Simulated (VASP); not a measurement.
Runs of VASP 6.6.1 on NaTmI4. The structure is that of space group P6/mmm (No. 191), or close to it. The cells are those of the table. The cell was built from a structure type or drawn by symmetry, and may not be a known phase.

| task | level | cell | k mesh | gap on the mesh (eV) | pressure (GPa) | relaxed volume (Å³/atom) |
| --- | --- | --- | --- | --- | --- | --- |
| relaxation of cell and atoms | PBE | relaxed from a = 6.207, b = 6.207, c = 7.376 Å, angles 90.0, 90.0, 120.0°, 6 atoms | 3 × 3 × 4 | none | -0.1 | 45.86 |
| single point | revPBE | a = 5.819, b = 5.819, c = 9.624 Å, angles 90.0, 90.0, 120.0°, 6 atoms | 6 × 6 × 4 | none | (a) | - |
| single point | PBE | a = 5.819, b = 5.819, c = 9.624 Å, angles 90.0, 90.0, 120.0°, 6 atoms | 6 × 6 × 4 | none | 0.1 | - |
| single point | PBE | a = 6.207, b = 6.207, c = 7.376 Å, angles 90.0, 90.0, 120.0°, 6 atoms | 3 × 3 × 4 | none | -1.5 | - |
| relaxation of cell and atoms | PBE | relaxed from a = 5.831, b = 5.831, c = 9.253 Å, angles 90.0, 90.0, 120.0°, 6 atoms | 6 × 6 × 4 | none | 0.0 | 47.61 |
| single point | PBE | a = 5.831, b = 5.831, c = 9.253 Å, angles 90.0, 90.0, 120.0°, 6 atoms | 3 × 3 × 4 | none | 0.1 | - |

Alike in all rows: potentials or basis VASP PAW PBE potentials, release 64 (Na_pv, Tm_3, I), 4f in core; no spin polarisation; cutoff (eV) 500; smearing gaussian 0.1 eV.

Q: Fill in the values left out.

A: (a) 0.8.

Caveats: some runs use coarse meshes; spin-orbit coupling is left out, which moves the levels of the heavy elements; the 4f electrons are frozen in the core, so they carry no moment and show no levels; the run has no spin polarisation; a cell axis changed by over 15 % at a fixed basis, so the end point is rough (at least some runs); the PAW data sets were made with another functional, which shifts forces and pressure a little (at least some runs).

A k mesh can miss the band edges, and the runs leave out spin-orbit coupling on I, Tm.

A gap of «none» marks levels without a gap at the run's occupations.

Wall-clock times with 6 atoms in the input: PBE single point (3 runs), 88 s to 3.4 min each; revPBE single point, 4 min; PBE cell relaxation (2 runs), 11 to 14 min each. They ran on one MPI rank of Intel Xeon Platinum 8488C (Sapphire Rapids). Launch command: `mpirun -np 1 vasp_std > vasp.out`. The times give a sense of scale, and aren't a controlled comparison. The hosts were shared with other jobs, which can slow a run.
